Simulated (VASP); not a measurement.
# TiO2 (R-3m) in VASP: single point with PBEsol

Aim: the single point of TiO2 with PBEsol.

Program: VASP 6.6.1. These are calculated values, not measurements. Logs are shortened: lines on timing, memory, paths and dates and some standing lists are left out, and cuts for length are marked.

## 1. The cell of the first run

Symmetry: R-3m, No. 166, trigonal system. The conventional cell has a = 2.995 Å, b = 2.995 Å, c = 20.945 Å, α = 90.00°, β = 90.00°, γ = 120.00°. Within 2.6 Å of Ti (site symmetry -3m) lie 6 O at 1.98 Å. O (site symmetry 3m) has 3 Ti at 1.98 Å and 3 O at 2.60 Å within 2.6 Å.

## 2. Single point, PBEsol

INCAR reads:

```
PREC = Accurate ; ENCUT = 600
EDIFF = 1E-6 ; ISMEAR = 0
SIGMA = 0.01 ; LREAL = False
LASPH = True ; NELM = 120
ALGO = Normal ; ISIF = 2
LWAVE = False ; LCHARG = True
GGA = PS ; LELF = True
LVHAR = True ; NBANDS = 19
GGA_COMPAT = False
```

KPOINTS reads:

```
regular mesh
0
Gamma
  4 4 4
```

POSCAR reads:

```
TiO2
1.0
    1.4973312000      0.8644845714      6.9815443933
   -1.4973312000      0.8644845714      6.9815443933
    0.0000000000     -1.7289691428      6.9815443933
Ti O
1 2
Direct
    0.0000000000      0.0000000000      0.0000000000
    0.6204670033      0.6204670033      0.6204670033
    0.3795329967      0.3795329967      0.3795329967
```

Potentials or basis: VASP PAW PBE potentials, release 64 (Ti_sv, O).

Started as:

```sh
> cat potpaw_PBE.64/Ti_sv/POTCAR potpaw_PBE.64/O/POTCAR > POTCAR
> mpirun -np 1 vasp_std > vasp.out
```

OUTCAR:

```text
PREC = Accurate
   ENCUT = 600
   EDIFF = 1E-6
   ISMEAR = 0
   LREAL = False
   LASPH = True
   NELM = 120
   ISIF = 2
   GGA = PS

 ion  position               nearest neighbor table
   1  0.000  0.000  0.000-   2 1.98   2 1.98   3 1.98   3 1.98   2 1.98   3 1.98
   2  0.620  0.620  0.620-   1 1.98   1 1.98   1 1.98
   3  0.380  0.380  0.380-   1 1.98   1 1.98   1 1.98

  LATTYP: Found a trigonal (rhomboedric) cell.
 ALAT       =     7.1924471783
 COS(alpha) =     0.9133213015

  Lattice vectors:

 A1 = (   1.4973312000,   0.8644845714,   6.9815443933)
 A2 = (  -1.4973312000,   0.8644845714,   6.9815443933)
 A3 = (   0.0000000000,  -1.7289691428,   6.9815443933)

Analysis of symmetry for initial positions (statically):
=====================================================================
 Subroutine PRICEL returns:
 Original cell was already a primitive cell.

 Routine SETGRP: Setting up the symmetry group for a
 trigonal (rhombohedral) supercell.

 Subroutine GETGRP returns: Found 12 space group operations
 (whereof 12 operations were pure point group operations)
 out of a pool of 12 trial point group operations.

The static configuration has the point symmetry D_3d.

Analysis of symmetry for dynamics (positions and initial velocities):
=====================================================================
 Subroutine PRICEL returns:
 Original cell was already a primitive cell.

 Routine SETGRP: Setting up the symmetry group for a
 trigonal (rhombohedral) supercell.

 Subroutine GETGRP returns: Found 12 space group operations
 (whereof 12 operations were pure point group operations)
 out of a pool of 12 trial point group operations.

The dynamic configuration has the point symmetry D_3d.

 Subroutine INISYM returns: Found 12 space group operations
 (whereof 12 operations are pure point group operations),
 and found     1 'primitive' translations

----------------------------------------------------------------------------------------

                                     Primitive cell

  volume of cell :      54.2223

  direct lattice vectors                    reciprocal lattice vectors
     1.497331200  0.864484571  6.981544393     0.333927457  0.192793107  0.047744928
    -1.497331200  0.864484571  6.981544393    -0.333927457  0.192793107  0.047744928
     0.000000000 -1.728969143  6.981544393     0.000000000 -0.385586214  0.047744928

  length of vectors
     7.192447178  7.192447178  7.192447178     0.388530960  0.388530960  0.388530960

  position of ions in fractional coordinates (direct lattice)
     0.000000000  0.000000000  0.000000000
     0.620467003  0.620467003  0.620467003
     0.379532997  0.379532997  0.379532997

  ion indices of the primitive-cell ions
   primitive index   ion index
                 1           1
                 2           2
                 3           3

----------------------------------------------------------------------------------------

 KPOINTS: regular mesh

Automatic generation of k-mesh.
 Grid dimensions read from file:
 generate k-points for:    4    4    4

 Generating k-lattice:

  Cartesian coordinates                     Fractional coordinates (reciprocal lattice)
     0.083481864  0.048198277  0.011936232     0.250000000  0.000000000 -0.000000000
    -0.083481864  0.048198277  0.011936232     0.000000000  0.250000000 -0.000000000
     0.000000000 -0.096396554  0.011936232    -0.000000000 -0.000000000  0.250000000

  Length of vectors
     0.097132740  0.097132740  0.097132740

  Shift w.r.t. Gamma in fractional coordinates (k-lattice)
     0.000000000  0.000000000  0.000000000

 Subroutine IBZKPT returns following result:
 ===========================================

 Found     13 irreducible k-points:

 Following reciprocal coordinates:
            Coordinates               Weight
  0.000000  0.000000  0.000000      1.000000
  0.250000  0.000000  0.000000      6.000000
  0.500000  0.000000  0.000000      3.000000
  0.250000  0.250000  0.000000      6.000000
  0.500000  0.250000 -0.000000     12.000000
 -0.250000  0.250000  0.000000      6.000000
  0.500000  0.500000  0.000000      3.000000
  0.250000  0.250000  0.250000      2.000000
  0.500000  0.250000  0.250000      6.000000
 -0.250000  0.250000  0.250000      6.000000
  0.500000  0.500000  0.250000      6.000000
 -0.250000  0.500000  0.250000      6.000000
  0.500000  0.500000  0.500000      1.000000
   k-points           NKPTS =     13   k-points in BZ     NKDIM =     13   number of bands    NBANDS=     19
   number of dos      NEDOS =    301   number of ions     NIONS =      3
   total plane-waves  NPLWV = 216000
   dimension x,y,z NGX =    60 NGY =   60 NGZ =   60
   dimension x,y,z NGXF=   120 NGYF=  120 NGZF=  120
   ions per type =               1   2
   NGX,Y,Z   is equivalent  to a cutoff of  13.87, 13.87, 13.87 a.u.
   NGXF,Y,Z  is equivalent  to a cutoff of  27.74, 27.74, 27.74 a.u.
 SYSTEM =  unknown system
   PREC   = accura    normal or accurate (medium, high low for compatibility)
   ISTART =      0    job   : 0-new  1-cont  2-samecut
   ICHARG =      2    charge: 1-file 2-atom 10-const
   ISPIN  =      1    spin polarized calculation?
   LNONCOLLINEAR =      F non collinear calculations
   LSORBIT =      F    spin-orbit coupling
   LASPH  =      T    aspherical Exc in radial PAW
   ENCUT  =  600.0 eV  44.10 Ry    6.64 a.u.  14.37 14.37 14.37*2*pi/ulx,y,z
   NELM   =    120;   NELMIN=  2; NELMDL= -5     # of ELM steps
   EDIFF  = 0.1E-05   stopping-criterion for ELM
   LREAL  =      F    real-space projection
   EDIFFG = 0.1E-04   stopping-criterion for IOM
   NSW    =      0    number of steps for IOM
   IBRION =     -1    ionic relax: 0-MD 1-quasi-New 2-CG
   NFREE  =      0    steps in history (QN), initial steepest desc. (CG)
   ISIF   =      2    stress and relaxation
   ISYM   =      2    0-nonsym 1-usesym 2-fastsym
   POTIM  = 0.5000    time-step for ionic-motion
   TEBEG  =    0.0;   TEEND  =   0.0 temperature during run
   PSTRESS=    0.0 pullay stress
   NELECT =      24.0000    total number of electrons
   NUPDOWN=      -1.0000    fix difference up-down
   EMIN   =  10.00;   EMAX   =-10.00  energy-range for DOS
   EFERMI =   0.00;   METHOD = LEGACY
   ISMEAR =     0;   SIGMA  =   0.01  broadening in eV -4-tet -1-fermi 0-gaus
   EFERMI_NEDOS =   21; number of points for ismear=-14 and -15
   IALGO  =     38    algorithm
   IMIX   =      4    mixing-type and parameters
     AMIX     =   0.40;   BMIX     =  1.00
     AMIX_MAG =   1.60;   BMIX_MAG =  1.00
  volume/ion in A,a.u.               =      18.07       121.97
  Fermi-wavevector in a.u.,A,eV,Ry     =   1.247630  2.357680 21.178579  1.556582
  Thomas-Fermi vector in A             =   2.381754
   LORBIT       =      0    0 simple, 1 ext, 2 COOP (PROOUT), +10 PAW based schemes
   GGA     = PS    functional components
   LHFCALC =     F    Hartree Fock is set to
   AEXX    =    0.0000 exact exchange contribution
   IVDW    =     0    specifies the selected vdW correction
   LEPSILON=     F    determine dielectric tensor
   LRPA    =     F    only Hartree local field effects (RPA)
 non-spin polarized calculation
 Gauss-broadening in eV      SIGMA  =   0.01
  energy-cutoff  :      600.00
  volume of cell :       54.22
 maximum number of plane-waves:      1827
 NGX is ok and might be reduce to    60

 number of electron      23.9999998 magnetization

 Free energy of the ion-electron system (eV)
  ---------------------------------------------------
  ext. energy  EPLUGINS =         0.00000000
  ---------------------------------------------------
  free energy    TOTEN  =       -27.60963665 eV

  energy without entropy =      -27.60963665  energy(sigma->0) =      -27.60963665

 E-fermi :  -1.1073     XC(G=0):  -7.7303

 val. band max:       -1.2048669907   @ k =   0.2500   0.0000   0.0000
 cond. band min:       1.4500821237   @ k =   0.0000   0.0000   0.0000
 fundamental gap:      2.6549491144
 Fermi energy:        -1.1073228086

 k-point     1 :       0.0000    0.0000    0.0000
  band No.  band energies     occupation
      1     -57.3212      2.00000
      2     -33.6937      2.00000
      3     -33.4108      2.00000
      4     -33.4108      2.00000
      5     -18.4964      2.00000
      6     -16.7131      2.00000
[... 11 lines left out ...]
     18       5.9374      0.00000
     19       9.0763      0.00000

 k-point     2 :       0.2500    0.0000    0.0000
  band No.  band energies     occupation
      1     -57.2858      2.00000
      2     -33.7095      2.00000
      3     -33.6271      2.00000
      4     -33.4671      2.00000
      5     -17.8348      2.00000
      6     -17.0241      2.00000
[... 11 lines left out ...]
     18       7.5653      0.00000
     19      10.6048      0.00000

 k-point     3 :       0.5000    0.0000    0.0000
  band No.  band energies     occupation
      1     -57.2501      2.00000
      2     -33.9893      2.00000
      3     -33.5635      2.00000
      4     -33.5228      2.00000
      5     -17.5918      2.00000
      6     -16.8552      2.00000
[... 11 lines left out ...]
     18      10.6135      0.00000
     19      11.2163      0.00000

 k-point     4 :       0.2500    0.2500    0.0000
  band No.  band energies     occupation
      1     -57.2858      2.00000
      2     -33.7095      2.00000
      3     -33.6271      2.00000
      4     -33.4671      2.00000
      5     -17.8348      2.00000
      6     -17.0241      2.00000
[... 11 lines left out ...]
     18       7.7971      0.00000
     19      10.0093      0.00000

 k-point     5 :       0.5000    0.2500   -0.0000
  band No.  band energies     occupation
      1     -57.2502      2.00000
      2     -33.8746      2.00000
      3     -33.6456      2.00000
      4     -33.5627      2.00000
      5     -17.2582      2.00000
      6     -17.1956      2.00000
[... 11 lines left out ...]
     18      10.1772      0.00000
     19      12.0568      0.00000

 k-point     6 :      -0.2500    0.2500    0.0000
  band No.  band energies     occupation
      1     -57.2502      2.00000
      2     -33.8746      2.00000
      3     -33.6456      2.00000
      4     -33.5627      2.00000
      5     -17.2580      2.00000
      6     -17.1957      2.00000
[... 11 lines left out ...]
     18      10.2417      0.00000
     19      12.1716      0.00000

 k-point     7 :       0.5000    0.5000    0.0000
  band No.  band energies     occupation
      1     -57.2501      2.00000
      2     -33.9893      2.00000
      3     -33.5635      2.00000
      4     -33.5228      2.00000
      5     -17.5920      2.00000
      6     -16.8549      2.00000
[... 11 lines left out ...]
     18      10.8243      0.00000
     19      11.3308      0.00000

 k-point     8 :       0.2500    0.2500    0.2500
  band No.  band energies     occupation
      1     -57.3212      2.00000
      2     -33.6937      2.00000
      3     -33.4108      2.00000
      4     -33.4108      2.00000
      5     -18.4961      2.00000
      6     -16.7135      2.00000
[... 11 lines left out ...]
     18       6.2182      0.00000
     19       8.3141      0.00000

 k-point     9 :       0.5000    0.2500    0.2500
  band No.  band energies     occupation
      1     -57.2858      2.00000
      2     -33.7095      2.00000
      3     -33.6271      2.00000
      4     -33.4671      2.00000
      5     -17.8346      2.00000
      6     -17.0244      2.00000
[... 11 lines left out ...]
     18       7.7698      0.00000
     19       9.8996      0.00000

 k-point    10 :      -0.2500    0.2500    0.2500
  band No.  band energies     occupation
      1     -57.2501      2.00000
      2     -33.9893      2.00000
      3     -33.5635      2.00000
      4     -33.5228      2.00000
      5     -17.5919      2.00000
      6     -16.8550      2.00000
[... 11 lines left out ...]
     18      10.7707      0.00000
     19      11.0951      0.00000

 k-point    11 :       0.5000    0.5000    0.2500
  band No.  band energies     occupation
      1     -57.2858      2.00000
      2     -33.7095      2.00000
      3     -33.6271      2.00000
      4     -33.4671      2.00000
      5     -17.8346      2.00000
      6     -17.0244      2.00000
[... 11 lines left out ...]
     18       8.0818      0.00000
     19       9.4266      0.00000

 k-point    12 :      -0.2500    0.5000    0.2500
  band No.  band energies     occupation
      1     -57.2502      2.00000
      2     -33.8746      2.00000
      3     -33.6456      2.00000
      4     -33.5627      2.00000
      5     -17.2583      2.00000
      6     -17.1955      2.00000
[... 11 lines left out ...]
     18      10.1140      0.00000
     19      11.9846      0.00000

 k-point    13 :       0.5000    0.5000    0.5000
  band No.  band energies     occupation
      1     -57.3212      2.00000
      2     -33.6937      2.00000
      3     -33.4108      2.00000
      4     -33.4108      2.00000
      5     -18.4958      2.00000
      6     -16.7139      2.00000
[... 11 lines left out ...]
     18       6.7340      0.00000
     19       7.5074      0.00000

------------------------ aborting loop because EDIFF is reached ----------------------------------------

  FORCE on cell =-STRESS in cart. coord.  units (eV):
  Direction    XX          YY          ZZ          XY          YZ          ZX
  --------------------------------------------------------------------------------------
  -------------------------------------------------------------------------------------
  Total       -1.5394565     -1.5394565     -0.8539026      0.0000000      0.0000000      0.0000000
  in kB      -45.4883433    -45.4883433    -25.2313834      0.0000000      0.0000000      0.0000000
  external PRESSURE =     -38.7360233 kB  Pullay stress =       0.0000000 kB

 VOLUME and BASIS-vectors are now :
 -----------------------------------------------------------------------------
  energy-cutoff  :      600.00
  volume of cell :       54.22
      direct lattice vectors                 reciprocal lattice vectors
     1.497331200  0.864484571  6.981544393     0.333927457  0.192793107  0.047744928
    -1.497331200  0.864484571  6.981544393    -0.333927457  0.192793107  0.047744928
     0.000000000 -1.728969143  6.981544393     0.000000000 -0.385586214  0.047744928

 POSITION                                       TOTAL-FORCE (eV/Angst)
 -----------------------------------------------------------------------------------
      0.00000      0.00000      0.00000        -0.000000      0.000000      0.000000
      0.00000      0.00000     12.99545         0.000000     -0.000000      0.401554
      0.00000      0.00000      7.94918         0.000000      0.000000     -0.401554
 -----------------------------------------------------------------------------------
    total drift:                                0.000000      0.000000      0.000000

  FREE ENERGIE OF THE ION-ELECTRON SYSTEM (eV)
  ---------------------------------------------------
  free  energy   TOTEN  =       -27.6096366502 eV

  energy  without entropy=      -27.6096366502  energy(sigma->0) =      -27.60963665
```

It took 61 s on 1 thread of Intel Xeon 6975P-C (Granite Rapids), shared host; peak memory 0.45 GiB.

What came out:

- Free energy: -27.6096 eV
- Pressure: -3.9 GPa
- Largest force: 0.402 eV/Å
- Band gap on the k mesh: 2.65 eV (least direct gap 2.80 eV)

Forces on the atoms (eV/Å):
```
Ti   0.000  0.000  0.000
O    0.000  0.000  0.402
O    0.000  0.000 -0.402
```

Levels at points of the mesh, in eV from the valence-band top:
```tsv
k point	band 9	band 10	band 11	band 12	band 13	band 14	band 15	band 16
(0.00, 0.00, 0.00)	-3.60	-0.59	-0.15	-0.15	2.66	2.66	4.37	6.87
(0.50, 0.00, 0.00)	-2.54	-1.66	-1.18	-0.62	2.91	3.70	3.77	6.31
(0.50, 0.50, 0.00)	-2.54	-1.66	-1.18	-0.61	2.91	3.70	3.77	6.30
(0.50, 0.50, 0.50)	-3.60	-0.65	-0.15	-0.15	2.66	2.66	4.38	6.87
```

Caveat: the k points lie up to 0.61 Å⁻¹ apart; the PAW data sets were made with another functional, which shifts forces and pressure a little. A k mesh can miss the band edges.
